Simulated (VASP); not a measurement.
# CoAu4 (Pnnm) in VASP: single point with PBE

Aim: the single point of CoAu4 with PBE.

Everything below comes from runs of VASP 6.6.1. Logs are shortened: lines on timing, memory, paths and dates and some standing lists are left out, and cuts for length are marked.

## (1) The cell of the first run

The structure is orthorhombic, space group Pnnm (No. 58). The conventional cell has a = 6.063 Å, b = 7.016 Å, c = 3.972 Å, α = 90.00°, β = 90.00°, γ = 90.00°. Co (site symmetry 2/m) has 12 Au at 2.66 to 3.00 Å within 3.5 Å. Au (site symmetry m) has 4 Au at 2.27 to 2.51 Å and 3 Co at 2.66 to 2.83 Å within 3.0 Å. Au (site symmetry m) has 5 Au at 2.27 to 2.62 Å and 3 Co at 2.79 to 3.00 Å within 3.1 Å.

## (2) Single point, PBE

Input file INCAR:

```
PREC = Accurate
ENCUT = 520
EDIFF = 1E-6
ISMEAR = -1
SIGMA = 0.1
LREAL = F
LASPH = T
NELM = 60
ALGO = Normal
ISIF = 2
LWAVE = F
LCHARG = F
GGA = PE
NBANDS = 64
LUSENCCL = F
```

Input file KPOINTS:

```
regular mesh
0
Gamma
  6 5 9
```

Input file POSCAR:

```
CoAu4
1.0
    6.0634280000      0.0000000000      0.0000000000
    0.0000000000      7.0162590000      0.0000000000
    0.0000000000      0.0000000000      3.9717000000
Co Au
2 8
Direct
    0.0000000000      0.0000000000      0.0000000000
    0.5000000000      0.5000000000      0.5000000000
    0.2487000000      0.3123000000      0.0000000000
    0.7513000000      0.6877000000      0.0000000000
    0.7487000000      0.1877000000      0.5000000000
    0.2513000000      0.8123000000      0.5000000000
    0.3411000000      0.1263000000      0.5000000000
    0.6589000000      0.8737000000      0.5000000000
    0.8411000000      0.3737000000      0.0000000000
    0.1589000000      0.6263000000      0.0000000000
```

Potentials or basis: VASP PAW PBE potentials, release 64 (Co, Au).

On the command line:

```bash
$ cat potpaw_PBE.64/Co/POTCAR potpaw_PBE.64/Au/POTCAR > POTCAR
$ mpirun -np 1 vasp_std > vasp.out
```

OUTCAR:

```text
PREC = Accurate
   ENCUT = 520
   EDIFF = 1E-6
   ISMEAR = -1
   LREAL = F
   LASPH = T
   NELM = 60
   ISIF = 2
   GGA = PE

 ion  position               nearest neighbor table
   1  0.000  0.000  0.000-   3 2.66   4 2.66   9 2.79  10 2.79   5 2.83   6 2.83   5 2.83   6 2.83
                             7 3.00   8 3.00   7 3.00   8 3.00
   2  0.500  0.500  0.500-   5 2.66   6 2.66   7 2.79   8 2.79   3 2.83   4 2.83   3 2.83   4 2.83
                             9 3.00  10 3.00   9 3.00  10 3.00
   3  0.249  0.312  0.000-  10 2.27   7 2.44   7 2.44   9 2.51   1 2.66   2 2.83   2 2.83
   4  0.751  0.688  0.000-   9 2.27   8 2.44   8 2.44  10 2.51   1 2.66   2 2.83   2 2.83
   5  0.749  0.188  0.500-   8 2.27   9 2.44   9 2.44   7 2.51   2 2.66   1 2.83   1 2.83
   6  0.251  0.812  0.500-   7 2.27  10 2.44  10 2.44   8 2.51   2 2.66   1 2.83   1 2.83
   7  0.341  0.126  0.500-   6 2.27   3 2.44   3 2.44   5 2.51   8 2.62   2 2.79   1 3.00   1 3.00

   8  0.659  0.874  0.500-   5 2.27   4 2.44   4 2.44   6 2.51   7 2.62   2 2.79   1 3.00   1 3.00

   9  0.841  0.374  0.000-   4 2.27   5 2.44   5 2.44   3 2.51  10 2.62   1 2.79   2 3.00   2 3.00

  10  0.159  0.626  0.000-   3 2.27   6 2.44   6 2.44   4 2.51   9 2.62   1 2.79   2 3.00   2 3.00

  LATTYP: Found a simple orthorhombic cell.
 ALAT       =     3.9717000000
 B/A-ratio  =     1.5266581061
 C/A-ratio  =     1.7665631845

  Lattice vectors:

 A1 = (   0.0000000000,   0.0000000000,   3.9717000000)
 A2 = (   6.0634280000,   0.0000000000,   0.0000000000)
 A3 = (   0.0000000000,   7.0162590000,   0.0000000000)

Analysis of symmetry for initial positions (statically):
=====================================================================
 Subroutine PRICEL returns:
 Original cell was already a primitive cell.

 Routine SETGRP: Setting up the symmetry group for a
 simple orthorhombic supercell.

 Subroutine GETGRP returns: Found  8 space group operations
 (whereof  4 operations were pure point group operations)
 out of a pool of  8 trial point group operations.

The static configuration has the point symmetry C_2h.
 The point group associated with its full space group is D_2h.

Analysis of symmetry for dynamics (positions and initial velocities):
=====================================================================
 Subroutine PRICEL returns:
 Original cell was already a primitive cell.

 Routine SETGRP: Setting up the symmetry group for a
 simple orthorhombic supercell.

 Subroutine GETGRP returns: Found  8 space group operations
 (whereof  4 operations were pure point group operations)
 out of a pool of  8 trial point group operations.

The dynamic configuration has the point symmetry C_2h.
 The point group associated with its full space group is D_2h.

 Subroutine INISYM returns: Found  8 space group operations
 (whereof  4 operations are pure point group operations),
 and found     1 'primitive' translations

----------------------------------------------------------------------------------------

                                     Primitive cell

  volume of cell :     168.9664

  direct lattice vectors                    reciprocal lattice vectors
     6.063428000  0.000000000  0.000000000     0.164923208  0.000000000  0.000000000
     0.000000000  7.016259000  0.000000000     0.000000000  0.142526095  0.000000000
     0.000000000  0.000000000  3.971700000     0.000000000  0.000000000  0.251781353

  length of vectors
     6.063428000  7.016259000  3.971700000     0.164923208  0.142526095  0.251781353

  position of ions in fractional coordinates (direct lattice)
     0.000000000  0.000000000  0.000000000
     0.500000000  0.500000000  0.500000000
     0.248700000  0.312300000  0.000000000
     0.751300000  0.687700000  0.000000000
     0.748700000  0.187700000  0.500000000
     0.251300000  0.812300000  0.500000000
     0.341100000  0.126300000  0.500000000
     0.658900000  0.873700000  0.500000000
     0.841100000  0.373700000  0.000000000
     0.158900000  0.626300000  0.000000000

  ion indices of the primitive-cell ions
   primitive index   ion index
                 1           1
                 2           2
                 3           3
                 4           4
                 5           5
                 6           6
                 7           7
                 8           8
                 9           9
                10          10

----------------------------------------------------------------------------------------

 KPOINTS: regular mesh

Automatic generation of k-mesh.
 Grid dimensions read from file:
 generate k-points for:    6    5    9

 Generating k-lattice:

  Cartesian coordinates                     Fractional coordinates (reciprocal lattice)
     0.027487201  0.000000000  0.000000000     0.166666667  0.000000000  0.000000000
     0.000000000  0.028505219  0.000000000     0.000000000  0.200000000  0.000000000
     0.000000000  0.000000000  0.027975706     0.000000000  0.000000000  0.111111111

  Length of vectors
     0.027487201  0.028505219  0.027975706

  Shift w.r.t. Gamma in fractional coordinates (k-lattice)
     0.000000000  0.000000000  0.000000000

 Subroutine IBZKPT returns following result:
 ===========================================

 Found     60 irreducible k-points:

 Following reciprocal coordinates:
            Coordinates               Weight
  0.000000  0.000000  0.000000      1.000000
  0.166667  0.000000  0.000000      2.000000
  0.333333  0.000000  0.000000      2.000000
  0.500000  0.000000  0.000000      1.000000
  0.000000  0.200000  0.000000      2.000000
  0.166667  0.200000  0.000000      4.000000
[... 16 lines left out ...]
  0.333333  0.400000  0.111111      8.000000
  0.500000  0.400000  0.111111      4.000000
 [... further k-points ...]
   k-points           NKPTS =     60   k-points in BZ     NKDIM =     60   number of bands    NBANDS=     64
   number of dos      NEDOS =    301   number of ions     NIONS =     10
   total plane-waves  NPLWV =  77760
   dimension x,y,z NGX =    48 NGY =   54 NGZ =   30
   dimension x,y,z NGXF=    96 NGYF=  108 NGZF=   60
   ions per type =               2   8
   NGX,Y,Z   is equivalent  to a cutoff of  13.16, 12.79, 12.56 a.u.
   NGXF,Y,Z  is equivalent  to a cutoff of  26.32, 25.59, 25.11 a.u.
 SYSTEM =  unknown system
   PREC   = accura    normal or accurate (medium, high low for compatibility)
   ISTART =      0    job   : 0-new  1-cont  2-samecut
   ICHARG =      2    charge: 1-file 2-atom 10-const
   ISPIN  =      1    spin polarized calculation?
   LNONCOLLINEAR =      F non collinear calculations
   LSORBIT =      F    spin-orbit coupling
   LASPH  =      T    aspherical Exc in radial PAW
   ENCUT  =  520.0 eV  38.22 Ry    6.18 a.u.  11.27 13.05  7.38*2*pi/ulx,y,z
   NELM   =     60;   NELMIN=  2; NELMDL= -5     # of ELM steps
   EDIFF  = 0.1E-05   stopping-criterion for ELM
   LREAL  =      F    real-space projection
   EDIFFG = 0.1E-04   stopping-criterion for IOM
   NSW    =      0    number of steps for IOM
   IBRION =     -1    ionic relax: 0-MD 1-quasi-New 2-CG
   NFREE  =      0    steps in history (QN), initial steepest desc. (CG)
   ISIF   =      2    stress and relaxation
   ISYM   =      2    0-nonsym 1-usesym 2-fastsym
   POTIM  = 0.5000    time-step for ionic-motion
   TEBEG  =    0.0;   TEEND  =   0.0 temperature during run
   PSTRESS=    0.0 pullay stress
   NELECT =     106.0000    total number of electrons
   NUPDOWN=      -1.0000    fix difference up-down
   EMIN   =  10.00;   EMAX   =-10.00  energy-range for DOS
   EFERMI =   0.00;   METHOD = LEGACY
   ISMEAR =    -1;   SIGMA  =   0.10  broadening in eV -4-tet -1-fermi 0-gaus
   EFERMI_NEDOS =   21; number of points for ismear=-14 and -15
   IALGO  =     38    algorithm
   IMIX   =      4    mixing-type and parameters
     AMIX     =   0.40;   BMIX     =  1.00
     AMIX_MAG =   1.60;   BMIX_MAG =  1.00
  volume/ion in A,a.u.               =      16.90       114.02
  Fermi-wavevector in a.u.,A,eV,Ry     =   1.401447  2.648351 26.722575  1.964054
  Thomas-Fermi vector in A             =   2.524307
   LORBIT       =      0    0 simple, 1 ext, 2 COOP (PROOUT), +10 PAW based schemes
   GGA     = PE    functional components
   LHFCALC =     F    Hartree Fock is set to
   AEXX    =    0.0000 exact exchange contribution
   IVDW    =     0    specifies the selected vdW correction
   LEPSILON=     F    determine dielectric tensor
   LRPA    =     F    only Hartree local field effects (RPA)
 non-spin polarized calculation
  energy-cutoff  :      520.00
  volume of cell :      168.97
 maximum number of plane-waves:      4590
 NGX is ok and might be reduce to    48
   NGX = 23   NGY = 27   NGZ = 15

 number of electron     106.0000010 magnetization

 Free energy of the ion-electron system (eV)
  ---------------------------------------------------
  ext. energy  EPLUGINS =         0.00000000
  ---------------------------------------------------
  free energy    TOTEN  =       -25.79097077 eV

  energy without entropy =      -25.34905054  energy(sigma->0) =      -25.57001065

 E-fermi :   8.7217     XC(G=0): -12.1646

 val. band max:        8.7211897778   @ k =   0.1667   0.0000   0.2222
 cond. band min:       8.7273732742   @ k =   0.1667   0.4000   0.4444
 fundamental gap:      0.0061834965
 Fermi energy:         8.7216833942

 k-point     1 :       0.0000    0.0000    0.0000
  band No.  band energies     occupation
      1      -0.8710      2.00000
      2       0.6618      2.00000
      3       0.7149      2.00000
      4       0.8981      2.00000
      5       1.3538      2.00000
      6       1.4630      2.00000
[... 56 lines left out ...]
     63      16.4543      0.00000
     64      16.6224      0.00000

 k-point     2 :       0.1667    0.0000    0.0000
  band No.  band energies     occupation
      1      -0.7534      2.00000
      2       0.6305      2.00000
      3       0.6989      2.00000
      4       0.8810      2.00000
      5       1.3773      2.00000
      6       1.4272      2.00000
[... 56 lines left out ...]
     63      16.3460      0.00000
     64      16.6017      0.00000

 k-point     3 :       0.3333    0.0000    0.0000
  band No.  band energies     occupation
      1      -0.4287      2.00000
      2       0.4057      2.00000
      3       0.7411      2.00000
      4       0.8424      2.00000
      5       1.4414      2.00000
      6       1.5016      2.00000
[... 1396 lines left out ...]
     63      14.2531      0.00000
     64      14.9701      0.00000

 k-point    24 :       0.5000    0.4000    0.1111
  band No.  band energies     occupation
      1       0.4920      2.00000
      2       0.4920      2.00000
      3       0.8706      2.00000
      4       0.8706      2.00000
      5       1.5476      2.00000
      6       1.5476      2.00000
[... 56 lines left out ...]
     63      14.3364      0.00000
     64      14.3364      0.00000

 [... further k-points ...]
[... 5 lines left out ...]
  --------------------------------------------------------------------------------------
  -------------------------------------------------------------------------------------
  Total       32.0410587     82.8378309     37.5236463     -0.0000000      0.0000000      0.0000000
  in kB      303.8205641    785.4870449    355.8076995     -0.0000000      0.0000000      0.0000000
  external PRESSURE =     481.7051028 kB  Pullay stress =       0.0000000 kB

 VOLUME and BASIS-vectors are now :
 -----------------------------------------------------------------------------
  energy-cutoff  :      520.00
  volume of cell :      168.97
      direct lattice vectors                 reciprocal lattice vectors
     6.063428000  0.000000000  0.000000000     0.164923208  0.000000000  0.000000000
     0.000000000  7.016259000  0.000000000     0.000000000  0.142526095  0.000000000
     0.000000000  0.000000000  3.971700000     0.000000000  0.000000000  0.251781353

 POSITION                                       TOTAL-FORCE (eV/Angst)
 -----------------------------------------------------------------------------------
      0.00000      0.00000      0.00000         0.000000      0.000000      0.000000
      3.03171      3.50813      1.98585         0.000000      0.000000      0.000000
      1.50797      2.19118      0.00000         3.023357     -3.760628     -0.000000
      4.55545      4.82508      0.00000        -3.023357      3.760628      0.000000
      4.53969      1.31695      1.98585         3.023357      3.760628     -0.000000
      1.52374      5.69931      1.98585        -3.023357     -3.760628      0.000000
      2.06824      0.88615      1.98585        -0.576652      4.181552      0.000000
      3.99519      6.13011      1.98585         0.576652     -4.181552     -0.000000
      5.09995      2.62198      0.00000        -0.576652     -4.181552      0.000000
      0.96348      4.39428      0.00000         0.576652      4.181552     -0.000000
 -----------------------------------------------------------------------------------
    total drift:                                0.000000      0.000000      0.000000

  FREE ENERGIE OF THE ION-ELECTRON SYSTEM (eV)
  ---------------------------------------------------
  free  energy   TOTEN  =       -25.7909707695 eV

  energy  without entropy=      -25.3490505350  energy(sigma->0) =      -25.57001065
```

Wall time 8.5 min (1 × NVIDIA H100 80GB with 1 thread of Intel Xeon Platinum 8481C at 2.70GHz (Sapphire Rapids), shared host); peak memory 1.6 GiB.

Results:

```
Free energy            : -25.7910 eV
Pressure               : 48.2 GPa
Largest force          : 4.825 eV/Å
Band gap on the k mesh : zero (bands 53 and 54 overlap by 0.55 eV)
```

Forces on the atoms (eV/Å):
```
Co   0.000  0.000  0.000
Co   0.000  0.000  0.000
Au   3.023 -3.761  0.000
Au  -3.023  3.761  0.000
Au   3.023  3.761  0.000
Au  -3.023 -3.761  0.000
Au  -0.577  4.182  0.000
Au   0.577 -4.182  0.000
Au  -0.577 -4.182  0.000
Au   0.577  4.182  0.000
```

Caveat: the cell stands under pressure; spin-orbit coupling is left out, which moves the levels of the heavy elements; the run has no spin polarisation; forces of over 1 eV/Å act on the atoms, so gaps and moduli don't describe the material at rest. Spin polarisation is off, so any magnetic state and its effect on volume and gap are missing.
